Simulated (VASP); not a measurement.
Wanted: the native input for a VASP 6.6.1 run.

```
Task                   : single point
Functional             : r2SCAN
Potentials or basis    : VASP PAW PBE potentials, release 64 (Si, O)
Cutoff                 : 580 eV
k mesh                 : 6 × 6 × 5
Occupations            : gaussian, width 0.03 eV
Spin                   : no spin polarisation
Tolerance level        : tight
Purpose                : restart
Start                  : from scratch
Further INCAR settings : ALGO = Normal; EDIFF = 1e-06
```

The structure of SiO2 lies in POSCAR:

```
SiO2
1.0
    4.9149661767      0.0000000000      0.0000000000
   -2.4574830884      4.2564855678      0.0000000000
    0.0000000000      0.0000000000      5.4313011400
Si O
3 6
Direct
    0.4689114100      0.0000000000      0.3333333333
    0.0000000000      0.4689114100      0.6666666667
    0.5310885900      0.5310885900      0.0000000000
    0.8558288200      0.5866057100      0.8817756867
    0.7307768900      0.1441711800      0.5484423533
    0.4133942900      0.2692231100      0.2151090200
    0.1441711800      0.7307768900      0.4515576467
    0.5866057100      0.8558288200      0.1182243133
    0.2692231100      0.4133942900      0.7848909800
```

These files were run (other wordings do the same):

INCAR

```
ALGO = Normal
EDIFF = 1E-6
EFERMI = MIDGAP
ENCUT = 580
GGA_COMPAT = False
ISIF = 2
ISMEAR = 0
LASPH = True
LCHARG = False
LMIXTAU = True
LREAL = False
LWAVE = False
METAGGA = R2SCAN
NELM = 120
PREC = Accurate
SIGMA = 0.03
```

KPOINTS

```
k-points
0
Gamma
  6 6 5
```

Potentials or basis: VASP PAW PBE potentials, release 64 (Si, O).

Command:

```console
$ cat potpaw_PBE.64/Si/POTCAR potpaw_PBE.64/O/POTCAR > POTCAR
$ mpirun -np 1 vasp_std > vasp.out
```

It gave:

- Pressure: 0.0 GPa
- Largest force: 0.016 eV/Å
- Band gap on the k mesh: 6.60 eV (least direct gap 6.91 eV)

Caveat: the PAW data sets were made with another functional, which shifts forces and pressure a little; an odd mesh through Γ misses points on the zone boundary, where band edges can lie.

Wall time 7.4 min on 1 thread of AMD EPYC 7R13 Processor (Zen 3), on a shared host, peak memory 0.29 GiB.
